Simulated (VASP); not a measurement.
TmCr: single point with PBE

The system is TmCr.

```
Tm Cr
1.0
     0.12790   -3.76869   -1.83343
     2.40802   -0.60721   -3.37841
     3.45788   -2.35420    0.28584
Tm Cr
1 1
Direct
  0.00000 0.00000 0.00000
  0.25000 0.25000 0.25000
```

* Program: VASP 6.6.1
* Task: single point
* Functional: PBE
* Potentials or basis: VASP PAW PBE potentials, release 64 (Tm, Cr_pv)
* Cutoff: 600 eV
* k mesh: 5 × 5 × 5
* Occupations: fermi-dirac, width 0.05 eV
* Spin: collinear spin, ferrimagnetic start
* Starting moments: [2.0, -6.0] μB
* Dipole correction: no
* Further INCAR settings: ALGO = Normal; EDIFF = 1e-06; NBANDS = 28

```yaml
Pressure: 9.6 GPa
Net_moment: -3.13 μB per cell
Site_moments: Tm +0.73; Cr -3.62 μB
Valence_electrons_inside_the_program's_atomic_spheres: Tm 21.32; Cr 10.84
```

Levels at points of the mesh, in eV from the Fermi level:
Spin up:
```
           k point  band 14  band 15  band 16  band 17  band 18  band 19
(0.00, 0.00, 0.00)    -0.92    -0.92     0.37     0.37     1.09     1.09
```
Spin down:
```csv
k point,band 15,band 16,band 17,band 18,band 19,band 20,band 21,band 22,band 23,band 24
"(0.00, 0.00, 0.00)",-0.54,-0.54,-0.22,-0.22,-0.22,-0.09,1.78,1.78,1.78,5.24
```

It took 120 s on 1 thread of Intel(R) Xeon(R) Processor (Emerald Rapids), with other jobs on the host, peak memory 0.27 GiB.

Caveat: the k points lie up to 0.37 Å⁻¹ apart; the magnetic or orbital state may not be the lowest; spin-orbit coupling is left out, which moves the levels of the heavy elements; semilocal functionals describe open f shells poorly, which spoils levels, moments and volumes. The state reached can hang on the start; a lower one may exist.
